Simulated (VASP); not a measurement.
SnO, 4 atoms in the cell. It takes space group P4/nmm (No. 129, tetragonal). The conventional cell has a = 3.878 Å, b = 3.878 Å, c = 4.850 Å, α = 90.00°, β = 90.00°, γ = 90.00°. Sn (site symmetry 4mm) has 4 O at 2.26 Å within 3.0 Å. O (site symmetry -4m2) has 4 Sn at 2.26 Å and 4 O at 2.74 Å within 3.0 Å. 

```yaml
Program: VASP 6.6.1
Task: single point
Functional: BLYP
Dispersion: D4
Potentials_or_basis: VASP PAW PBE potentials, release 64 (Sn_d, O)
Cutoff: 520 eV
k_mesh: 7 × 7 × 6
Occupations: fermi-dirac, width 0.05 eV
Spin: no spin polarisation
Dipole_correction: no
Further_INCAR_settings: ALGO = Normal; EDIFF = 1e-06; NBANDS = 28
```

Potentials or basis: VASP PAW PBE potentials, release 64 (Sn_d, O).

Command:

```console
$ cat potpaw_PBE.64/Sn_d/POTCAR potpaw_PBE.64/O/POTCAR > POTCAR
$ mpirun -np 1 vasp_std > vasp.out
```

Hardware: 1 thread of Intel(R) Xeon(R) 6975P-C (Granite Rapids), on a shared host.

Task: Estimate the wall time of this run.

Result: Run time: 51 s on 1 thread of Intel(R) Xeon(R) 6975P-C (Granite Rapids), on a shared host, peak memory 0.21 GiB. Counts: scf iterations 14, k points 40.
